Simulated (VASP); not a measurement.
Set up this calculation in VASP 6.6.1, as the native input.

| Quantity | Value |
| --- | --- |
| Task | single point |
| Functional | PBE |
| Potentials or basis | VASP PAW PBE potentials, release 64 (Pt, S) |
| Cutoff | 400 eV |
| k mesh | 6 × 6 × 1 |
| Occupations | fermi-dirac, width 0.02 eV |
| Spin | no spin polarisation |
| Dipole correction | yes |
| Further INCAR settings | ALGO = Normal; EDIFF = 1e-06; NBANDS = 18; ISYM = 0; NELMDL = -8 |

The structure of PtS2 lies in POSCAR:

```
PtS2
1.0
    3.4404236340      0.0000000000      0.0000000000
   -1.7202118170      2.9794942669      0.0000000000
    0.0000000000      0.0000000000     30.1235288008
Pt S
1 2
Direct
    0.3333333333      0.6666666667      0.2987697776
    0.6666666667      0.3333333333      0.3454398808
    0.6666666667      0.3333333333      0.2520996743
```

One way to write it, as run:

INCAR

```
ALGO = Normal ; DIPOL = 0.5 0.5 0.299
EDIFF = 1E-6 ; ENCUT = 400
GGA = PE ; GGA_COMPAT = F
IDIPOL = 3 ; ISIF = 2
ISMEAR = -1 ; ISYM = 0
LASPH = T ; LCHARG = F
LDIPOL = T ; LREAL = F
LWAVE = F ; NBANDS = 18
NELM = 120 ; NELMDL = -8
PREC = Accurate ; SIGMA = 0.02
```

KPOINTS

```
k-points
0
Gamma
  6 6 1
```

Potentials or basis: VASP PAW PBE potentials, release 64 (Pt, S).

Command:

```bash
$ cat potpaw_PBE.64/Pt/POTCAR potpaw_PBE.64/S/POTCAR > POTCAR
$ mpirun -np 1 vasp_std > vasp.out
```

Results of the run:

```json
{
  "Largest force": "0.168 eV/Å",
  "Band gap on the k mesh": "zero (bands 11 and 12 overlap by 0.44 eV)"
}
```

Caveat: spin-orbit coupling is left out, which moves the levels of the heavy elements.

Wall time 86 s on 1 thread of Intel Xeon 8481C, on a shared host, peak memory 0.36 GiB.
